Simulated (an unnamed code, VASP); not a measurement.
**GaN in VASP and in the unnamed code**

```xyz
8
Lattice="-3.1800 0.0000 0.0000 -1.5900 -2.7540 0.0000 0.0000 0.0000 14.8320" Properties=species:S:1:pos:R:3 pbc="T T T"
Ga   -1.5900   -0.9180    6.7804
Ga   -1.5900   -0.9180    1.6144
Ga   -3.1800   -1.8360    9.3634
Ga   -3.1800   -1.8360    4.1974
N    -1.5900   -0.9180    8.7176
N    -1.5900   -0.9180    3.5516
N    -3.1800   -1.8360    0.9686
N    -3.1800   -1.8360    6.1346
```

Alike in both runs: task single point; functional r2SCAN; k mesh 10 × 10 × 3; occupations gaussian, width 0.05 eV; no spin polarisation.

```csv
,VASP,unnamed code
version,VASP 6.6.1,unnamed code
potentials or method,"VASP PAW PBE potentials, release 64 (Ga_d, N), cutoff 520 eV","scalar-relativistic, plane waves, PAW"
valence electrons in the cell,72,72
```

```csv
,VASP,unnamed code,unnamed code less VASP
gap on the k mesh at the Fermi level (eV),none,none,-
pressure (GPa),0.7,0.0,-0.72
"traceless stress, the component that is largest in VASP (GPa)",2.69,2.93,+0.237
rms of the force components (eV/Å),0.766,0.775,+0.0088
```

VASP's potentials were made for PBE, not for r2SCAN. Atom by atom the forces differ by 0.018 eV/Å (rms over components). A gap of «none» marks a metal or a gap that the smearing closes. The functional is the same, so the differences come from potentials, cutoffs and numerics.

Time and hardware:

|  | VASP | unnamed code |
| --- | --- | --- |
| wall time | not given | 16 s |
| run on | 1 core | 2 threads |
| processor | Intel Xeon 8259CL | virtual AMD Turin (Zen 5) |
| launch command | `mpirun -np 1 vasp_std > vasp.out` | `dft run input.yaml --threads 2 --pin off --max-ram 5120MiB --backend cpu --events-out ev --progress --plain --runs-dir out` |

Each run was timed once on a shared host, so it is rough. A run may also have computed things that aren't shown. The unnamed code was a development build. These times show the scale of the cost.
